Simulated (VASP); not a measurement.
Input of a VASP 6.6.1 run:

File INCAR:

```
ALGO = Normal
EDIFF = 1E-6
ENCUT = 520
GGA = PE
ISIF = 2
ISMEAR = 0
LASPH = True
LCHARG = False
LREAL = False
LWAVE = False
NBANDS = 23
NELM = 100
PREC = Accurate
SIGMA = 0.01
```

File KPOINTS:

```
k-points
0
Gamma
  1 1 1
```

POSCAR

```
RaB2H8
1.0
   11.0200000000      0.0000000000      0.0000000000
    0.0000000000     11.3300000000      0.0000000000
    0.0000000000      0.0000000000     17.2400000000
Ra B H
1 2 8
Direct
    0.5000453700      0.5001615200      0.4998851500
    0.5000453700      0.5001615200      0.6684466400
    0.5000453700      0.5001615200      0.3313230900
    0.5000453700      0.5001615200      0.7387494200
    0.5917431900      0.5516540200      0.6413654300
    0.4083484600      0.5516540200      0.6413654300
    0.5000453700      0.3971756400      0.6413654300
    0.5000453700      0.5001615200      0.2610208800
    0.5917431900      0.4486681400      0.3584042900
    0.4083484600      0.4486681400      0.3584042900
    0.5000453700      0.6031474000      0.3584042900
```

Potentials or basis: VASP PAW PBE potentials, release 64 (Ra_sv, B, H).

Run with:

```sh
$ cat potpaw_PBE.64/Ra_sv/POTCAR potpaw_PBE.64/B/POTCAR potpaw_PBE.64/H/POTCAR > POTCAR
$ mpirun -np 1 vasp_gam > vasp.out
```

(1) Predict the gap between the frontier levels.

(2) Estimate the largest force.

## Answers

(1) 3.85 eV.

(2) 0.200 eV/Å.

Caveat: spin-orbit coupling is left out, which moves the levels of the heavy elements.

Cost: the PBE single point behind this (11 atoms in its input) took 2.5 min of wall time on one MPI rank of Intel Xeon 6975P-C (Granite Rapids). The host was shared, so the time is rough.
